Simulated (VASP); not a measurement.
# WSe2 (P6_3/mmc) in VASP: a series of runs

WSe2 is run at these levels: r2SCAN; tasks: single point.

Everything below comes from runs of VASP 6.6.1. Logs are shortened: lines on timing, memory, paths and dates and some standing lists are left out, and cuts for length are marked.

## (1) The cell of the first run

Symmetry: P6_3/mmc, No. 194, hexagonal system. Conventional cell: a = 3.282 Å, b = 3.282 Å, c = 13.785 Å, α = 90.00°, β = 90.00°, γ = 120.00°. Within 3.3 Å of W (site symmetry -6m2) lie 6 Se at 2.53 Å and 6 W at 3.28 Å. Within 3.4 Å of Se (site symmetry 3m) lie 3 W at 2.53 Å and 7 Se at 3.28 to 3.35 Å.

## (2) Single point, r2SCAN (biaxial strain in the a-b plane: -1.0 %, then relaxed in part)

POSCAR

```
WSe2
1.0
    3.2819644797      0.0000000000      0.0000000000
   -1.6409822399      2.8422646138      0.0000000000
    0.0000000000      0.0000000000     13.7849252507
W Se
2 4
Direct
    0.6666666667      0.3333333333      0.7500000000
    0.3333333333      0.6666666667      0.2500000000
    0.3333333333      0.6666666667      0.8714064905
    0.6666666667      0.3333333333      0.3714064905
    0.3333333333      0.6666666667      0.6285935095
    0.6666666667      0.3333333333      0.1285935095
```

INCAR.step1

```
SYSTEM = WSe2
ALGO = Normal
EDIFF = 1E-4
ENCUT = 520
GGA = PE
ISMEAR = 0
LASPH = .TRUE.
LCHARG = .FALSE.
LREAL = .FALSE.
LWAVE = .TRUE.
NBANDS = 35
NELM = 60
PREC = Accurate
SIGMA = 0.02
```

INCAR.step2

```
SYSTEM = WSe2
ALGO = Normal
EDIFF = 1E-6
ENCUT = 520
ISIF = 2
ISMEAR = 0
ISTART = 1
LASPH = .TRUE.
LCHARG = .TRUE.
LELF = .TRUE.
LMIXTAU = .TRUE.
LREAL = .FALSE.
LVHAR = .TRUE.
LWAVE = .FALSE.
METAGGA = R2SCAN
NBANDS = 35
NELM = 60
PREC = Accurate
SIGMA = 0.02
```

KPOINTS

```
k-points
0
G
  12 12 2
  0 0 0
```

Potentials or basis: VASP PAW PBE potentials, release 64 (W_sv, Se).

Run with:

```console
$ cat potpaw_PBE.64/W_sv/POTCAR potpaw_PBE.64/Se/POTCAR > POTCAR
$ cp INCAR.step1 INCAR
$ mpirun -np 1 vasp_std > vasp.out
$ cp INCAR.step2 INCAR
$ mpirun -np 1 vasp_std > vasp.out
```

OUTCAR:

```text
SYSTEM = WSe2
   EDIFF = 1E-6
   ENCUT = 520
   ISIF = 2
   ISMEAR = 0
   ISTART = 1
   LASPH = .TRUE.
   LREAL = .FALSE.
   METAGGA = R2SCAN
   NELM = 60
   PREC = Accurate

 ion  position               nearest neighbor table
   1  0.667  0.333  0.750-   3 2.53   5 2.53   3 2.53   5 2.53   3 2.53   5 2.53
   2  0.333  0.667  0.250-   4 2.53   6 2.53   4 2.53   6 2.53   4 2.53   6 2.53
   3  0.333  0.667  0.871-   1 2.53   1 2.53   1 2.53
   4  0.667  0.333  0.371-   2 2.53   2 2.53   2 2.53
   5  0.333  0.667  0.629-   1 2.53   1 2.53   1 2.53
   6  0.667  0.333  0.129-   2 2.53   2 2.53   2 2.53

  LATTYP: Found a hexagonal cell.
 ALAT       =     3.2819644797
 C/A-ratio  =     4.2002054976

  Lattice vectors:

 A1 = (   3.2819644797,   0.0000000000,   0.0000000000)
 A2 = (  -1.6409822399,   2.8422646138,   0.0000000000)
 A3 = (   0.0000000000,   0.0000000000,  13.7849252507)

Analysis of symmetry for initial positions (statically):
=====================================================================
 Subroutine PRICEL returns:
 Original cell was already a primitive cell.

 Routine SETGRP: Setting up the symmetry group for a
 hexagonal supercell.

 Subroutine GETGRP returns: Found 24 space group operations
 (whereof 12 operations were pure point group operations)
 out of a pool of 24 trial point group operations.

The static configuration has the point symmetry D_3d.
 The point group associated with its full space group is D_6h.

Analysis of symmetry for dynamics (positions and initial velocities):
=====================================================================
 Subroutine PRICEL returns:
 Original cell was already a primitive cell.

 Routine SETGRP: Setting up the symmetry group for a
 hexagonal supercell.

 Subroutine GETGRP returns: Found 24 space group operations
 (whereof 12 operations were pure point group operations)
 out of a pool of 24 trial point group operations.

The dynamic configuration has the point symmetry D_3d.
 The point group associated with its full space group is D_6h.

 Subroutine INISYM returns: Found 24 space group operations
 (whereof 12 operations are pure point group operations),
 and found     1 'primitive' translations

----------------------------------------------------------------------------------------

                                     Primitive cell

[... 94 lines left out ...]
   LSORBIT =      F    spin-orbit coupling
   LASPH  =      T    aspherical Exc in radial PAW
   ENCUT  =  520.0 eV  38.22 Ry    6.18 a.u.   6.10  6.10 25.63*2*pi/ulx,y,z
   NELM   =     60;   NELMIN=  2; NELMDL=  0     # of ELM steps
   EDIFF  = 0.1E-05   stopping-criterion for ELM
   LREAL  =      F    real-space projection
   EDIFFG = 0.1E-04   stopping-criterion for IOM
   NSW    =      0    number of steps for IOM
   IBRION =     -1    ionic relax: 0-MD 1-quasi-New 2-CG
   NFREE  =      0    steps in history (QN), initial steepest desc. (CG)
   ISIF   =      2    stress and relaxation
   ISYM   =      2    0-nonsym 1-usesym 2-fastsym
   POTIM  = 0.5000    time-step for ionic-motion
   TEBEG  =    0.0;   TEEND  =   0.0 temperature during run
   PSTRESS=    0.0 pullay stress
   NELECT =      52.0000    total number of electrons
   NUPDOWN=      -1.0000    fix difference up-down
   EMIN   =  10.00;   EMAX   =-10.00  energy-range for DOS
   EFERMI =   0.00;   METHOD = LEGACY
   ISMEAR =     0;   SIGMA  =   0.02  broadening in eV -4-tet -1-fermi 0-gaus
   EFERMI_NEDOS =   21; number of points for ismear=-14 and -15
   IALGO  =     38    algorithm
   IMIX   =      4    mixing-type and parameters
     AMIX     =   0.40;   BMIX     =  1.00
     AMIX_MAG =   1.60;   BMIX_MAG =  1.00
  volume/ion in A,a.u.               =      21.43       144.63
  Fermi-wavevector in a.u.,A,eV,Ry     =   1.210621  2.287743 19.940755  1.465604
  Thomas-Fermi vector in A             =   2.346162
   LORBIT       =      0    0 simple, 1 ext, 2 COOP (PROOUT), +10 PAW based schemes
   METAGGA = R2SCAN    functional components
   LHFCALC =     F    Hartree Fock is set to
   AEXX    =    0.0000 exact exchange contribution
   IVDW    =     0    specifies the selected vdW correction
   LEPSILON=     F    determine dielectric tensor
   LRPA    =     F    only Hartree local field effects (RPA)
 non-spin polarized calculation
 Gauss-broadening in eV      SIGMA  =   0.02
  energy-cutoff  :      520.00
  volume of cell :      128.59
 maximum number of plane-waves:      3498
   NGX = 13   NGY = 13   NGZ = 51

 number of electron      51.9999996 magnetization

 Free energy of the ion-electron system (eV)
  ---------------------------------------------------
  ext. energy  EPLUGINS =         0.00000000
  ---------------------------------------------------
  free energy    TOTEN  =      -163.57134862 eV

  energy without entropy =     -163.57134862  energy(sigma->0) =     -163.57134862

 E-fermi :   5.4939     XC(G=0): -10.9825

 val. band max:        5.2647003886   @ k =   0.0000   0.0000   0.0000
 cond. band min:       6.6539492699   @ k =   0.1667   0.1667   0.0000
 fundamental gap:      1.3892488813
 Fermi energy:         5.4938549414

 k-point     1 :       0.0000    0.0000    0.0000
  band No.  band energies     occupation
      1     -70.8241      2.00000
      2     -70.8241      2.00000
      3     -34.4263      2.00000
      4     -34.4262      2.00000
      5     -34.2897      2.00000
      6     -34.2897      2.00000
[... 901 lines left out ...]
     34       9.6272      0.00000
     35      11.6338      0.00000

 [... further k-points ...]
[... 5 lines left out ...]
  --------------------------------------------------------------------------------------
  -------------------------------------------------------------------------------------
  Total        2.1313356      2.1313356      0.2928563     -0.0000000      0.0000000      0.0000000
  in kB       26.5558140     26.5558140      3.6489030     -0.0000000      0.0000000      0.0000000
  external PRESSURE =      18.9201770 kB  Pullay stress =       0.0000000 kB

 VOLUME and BASIS-vectors are now :
 -----------------------------------------------------------------------------
  energy-cutoff  :      520.00
  volume of cell :      128.59
      direct lattice vectors                 reciprocal lattice vectors
     3.281964480  0.000000000  0.000000000     0.304695558  0.175916063  0.000000000
    -1.640982240  2.842264614  0.000000000     0.000000000  0.351832125  0.000000000
     0.000000000  0.000000000 13.784925251     0.000000000  0.000000000  0.072543012

 POSITION                                       TOTAL-FORCE (eV/Angst)
 -----------------------------------------------------------------------------------
      1.64098      0.94742     10.33869         0.000000      0.000000      0.000000
     -0.00000      1.89484      3.44623         0.000000     -0.000000      0.000000
     -0.00000      1.89484     12.01227         0.000000     -0.000000      0.045412
      1.64098      0.94742      5.11981        -0.000000      0.000000      0.045412
     -0.00000      1.89484      8.66511        -0.000000     -0.000000     -0.045412
      1.64098      0.94742      1.77265        -0.000000      0.000000     -0.045412
 -----------------------------------------------------------------------------------
    total drift:                               -0.000000      0.000000     -0.000000

  FREE ENERGIE OF THE ION-ELECTRON SYSTEM (eV)
  ---------------------------------------------------
  free  energy   TOTEN  =      -163.5713486214 eV

  energy  without entropy=     -163.5713486214  energy(sigma->0) =     -163.57134862
```

OUTCAR.step1:

```text
SYSTEM = WSe2
   EDIFF = 1E-4
   ENCUT = 520
   GGA = PE
   ISMEAR = 0
   LASPH = .TRUE.
   LREAL = .FALSE.
   NELM = 60
[... 1149 lines left out ...]
      1.64098      0.94742      5.11981         0.000000     -0.000000      0.350528
     -0.00000      1.89484      8.66511        -0.000000      0.000000     -0.350528
      1.64098      0.94742      1.77265         0.000000     -0.000000     -0.350528
 -----------------------------------------------------------------------------------
    total drift:                               -0.000000      0.000000     -0.000000

  FREE ENERGIE OF THE ION-ELECTRON SYSTEM (eV)
  ---------------------------------------------------
  free  energy   TOTEN  =       -43.1915557703 eV

  energy  without entropy=      -43.1915557703  energy(sigma->0) =      -43.19155577
```

OSZICAR.step1:

```text
N       E                     dE             d eps       ncg     rms          rms(c)
DAV:   1     0.499208789685E+03    0.49921E+03   -0.27924E+04  2956   0.143E+03
DAV:   2    -0.142488548819E+02   -0.51346E+03   -0.49719E+03  3147   0.385E+02
DAV:   3    -0.444038168016E+02   -0.30155E+02   -0.29690E+02  3265   0.883E+01
DAV:   4    -0.450886677610E+02   -0.68485E+00   -0.68102E+00  3218   0.136E+01
DAV:   5    -0.450986590871E+02   -0.99913E-02   -0.99813E-02  3228   0.178E+00    0.301E+01
DAV:   6    -0.435826547643E+02    0.15160E+01   -0.57946E+00  2963   0.159E+01    0.107E+01
DAV:   7    -0.433576938473E+02    0.22496E+00   -0.26938E+00  2860   0.787E+00    0.561E+00
DAV:   8    -0.431900447758E+02    0.16765E+00   -0.36394E-01  3014   0.417E+00    0.125E+00
DAV:   9    -0.431928683760E+02   -0.28236E-02   -0.57146E-02  3118   0.115E+00    0.900E-01
DAV:  10    -0.431915851400E+02    0.12832E-02   -0.12818E-02  2946   0.759E-01    0.136E-01
DAV:  11    -0.431915784590E+02    0.66810E-05   -0.15948E-03  2947   0.253E-01    0.166E-01
DAV:  12    -0.431915557703E+02    0.22689E-04   -0.58163E-05  1706   0.483E-02
   1 F= -.43191556E+02 E0= -.43191556E+02  d E =-.113699E-83
```

Run time: 4.5 min. Hardware: 1 thread of Intel Xeon 6975P-C (Granite Rapids), shared host; peak memory 0.34 GiB.

What came out:

- Free energy: -163.5713 eV
- Pressure: 1.9 GPa
- Largest force: 0.045 eV/Å
- Band gap on the k mesh: 1.39 eV (least direct gap 1.72 eV)

Forces on the atoms (eV/Å):
```
W    0.000  0.000  0.000
W    0.000  0.000  0.000
Se   0.000  0.000  0.045
Se   0.000  0.000  0.045
Se   0.000  0.000 -0.045
Se   0.000  0.000 -0.045
```

Stress tensor (GPa, compression positive):
```
2.66 0.00 0.00
0.00 2.66 0.00
0.00 0.00 0.36
```

Caveat: the cell differs from its parent crystal (biaxial strain in the a-b plane: -1.0 %, then relaxed in part); the PAW data sets were made with another functional, which shifts forces and pressure a little; spin-orbit coupling is left out, which moves the levels of the heavy elements. A k mesh can miss the band edges.

## (3) Single point, r2SCAN

POSCAR is that of step 2.

INCAR.step1

```
PREC = Accurate
ENCUT = 520
ISMEAR = 0
SIGMA = 0.02
LREAL = F
LASPH = T
NELM = 60
NBANDS = 35
GGA = PE
ALGO = Normal
EDIFF = 1E-4
LWAVE = T
LCHARG = F
```

INCAR.step2

```
PREC = Accurate
ENCUT = 520
EDIFF = 1E-7
ISMEAR = 0
SIGMA = 0.02
LREAL = F
LASPH = T
NELM = 60
ALGO = Normal
ISIF = 2
LWAVE = F
LCHARG = T
METAGGA = R2SCAN
LMIXTAU = T
LELF = T
LVHAR = T
NBANDS = 35
ISTART = 1
```

KPOINTS

```
Automatic mesh
0
Gamma
  12 12 2
```

Potentials or basis: VASP PAW PBE potentials, release 64 (W_sv, Se).

Run with:

```console
$ cat potpaw_PBE.64/W_sv/POTCAR potpaw_PBE.64/Se/POTCAR > POTCAR
$ cp INCAR.step1 INCAR
$ mpirun -np 1 vasp_std > vasp.out
$ cp INCAR.step2 INCAR
$ mpirun -np 1 vasp_std > vasp.out
```

It took 5.3 min on 1 thread of Intel Xeon 6975P-C (Granite Rapids), shared host; peak memory 0.34 GiB.

Results (log left out):

```yaml
Free_energy: -163.5713 eV
Pressure: 1.9 GPa
Largest_force: 0.046 eV/Å
Band_gap_on_the_k_mesh: 1.39 eV (least direct gap 1.72 eV)
```

Forces in eV/Å, atoms in the order of the input:
```
W    0.000  0.000  0.000
W    0.000  0.000  0.000
Se   0.000  0.000  0.046
Se   0.000  0.000  0.046
Se   0.000  0.000 -0.046
Se   0.000  0.000 -0.046
```

Stress tensor (GPa, compression positive):
```
2.65 0.00 0.00
0.00 2.65 0.00
0.00 0.00 0.36
```

Levels at points of the mesh, in eV from the valence-band top:
```tsv
k point	band 23	band 24	band 25	band 26	band 27	band 28	band 29	band 30
(0.00, 0.00, 0.00)	-1.40	-1.40	-0.88	0.00	3.03	3.03	3.06	3.06
(0.50, 0.00, 0.00)	-1.24	-1.19	-1.17	-1.08	2.50	2.52	2.73	2.97
(0.00, 0.00, 0.50)	-1.41	-1.41	-0.26	-0.26	3.04	3.04	3.04	3.04
(0.50, 0.00, 0.50)	-1.20	-1.20	-1.13	-1.13	2.51	2.51	2.86	2.86
```

Caveat: the PAW data sets were made with another functional, which shifts forces and pressure a little; spin-orbit coupling is left out, which moves the levels of the heavy elements.

[end of part 1 of 2]
